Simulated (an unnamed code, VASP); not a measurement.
**C in VASP and in the unnamed code**

The input INCAR:

```
PREC = Accurate
ENCUT = 520
EDIFF = 1E-7
ISMEAR = 0
SIGMA = 0.15
LREAL = F
LASPH = T
NELM = 80
ALGO = Normal
ISIF = 2
LWAVE = F
LCHARG = F
GGA = PE
NBANDS = 16
```

Contents of KPOINTS:

```
Automatic mesh
0
Gamma
  18 18 6
```

POSCAR

```
C
1.0
    1.2332770792     -2.1360444277      0.0000000000
    1.2332770792      2.1360444277      0.0000000000
    0.0000000000      0.0000000000      8.7070252276
C
4
Direct
    0.0833328828      0.9166671172      0.7306891959
    0.5833328828      0.4166671172      0.2693108041
    0.9166671172      0.0833328828      0.2693108041
    0.4166671172      0.5833328828      0.7306891959
```

Input for the unnamed code:

```yaml
crystal:
  lattice:
    - [1.2332770792, -2.1360444277, 0.0]
    - [1.2332770792, 2.1360444277, 0.0]
    - [0.0, 0.0, 8.7070252276]
  atoms:
    - { symbol: C, position: [0.0833328828, 0.9166671172, 0.7306891959] }
    - { symbol: C, position: [0.5833328828, 0.4166671172, 0.2693108041] }
    - { symbol: C, position: [0.9166671172, 0.0833328828, 0.2693108041] }
    - { symbol: C, position: [0.4166671172, 0.5833328828, 0.7306891959] }
basis:
  ecutwfc: 520.0
kpoints:
  mp_grid: { grid: [18, 18, 6] }
hamiltonian:
  xc: pbe
  pseudopotentials: { kind: paw, paw: { folder: soft_1 } }
scf:
  occupations: { method: gaussian, width: 0.15 }
output:
  forces: true
  stress: true
  eigenvalues: true
```

Change from the starting cell: mode 1 frozen in at +0.000 Å and mode 6 at -0.171 Å (largest displacements).

Alike in both runs: task single point; functional PBE; k mesh 18 × 18 × 6; occupations gaussian, width 0.15 eV; no spin polarisation.

```csv
,VASP,unnamed code
version,VASP 6.6.1,unnamed code
potentials or method,"VASP PAW PBE potentials, release 64 (C)","scalar-relativistic, plane waves, PAW"
plane-wave cutoff (eV),520,520
valence electrons in the cell,16,16
```

The unnamed code gave:

| Item | Value |
| --- | --- |
| gap on the k mesh at the Fermi level (eV) | 0.05 |
| least direct gap on the mesh (eV) | 0.05 |
| pressure (GPa) | 0.0 |
| traceless stress, the component that is largest in VASP (GPa) | 0.07 |
| rms of the force components (eV/Å) | 0.003 |

Task: What did VASP give for the same quantities?

Result: gap on the k mesh at the Fermi level (eV): 0.05; least direct gap on the mesh (eV): 0.05; pressure (GPa): 0.4; traceless stress, the component that is largest in VASP (GPa): -0.34; rms of the force components (eV/Å): 0.003.

Atom by atom the forces differ by 0.000 eV/Å (rms over components).

How long it took:

- unnamed code: 4.5 s of wall time on 4 threads of an Intel Xeon Platinum 8259CL (Skylake/Cascade Lake), started by `dft run input.yaml --threads 4 --pin off --max-ram 8192MiB --backend cpu --events-out ev --progress --plain --runs-dir out`.

Each run was timed once on a host shared with other jobs, which can slow it. A run may also have computed things that aren't shown. The unnamed code was a development build. These times show the scale of the cost.
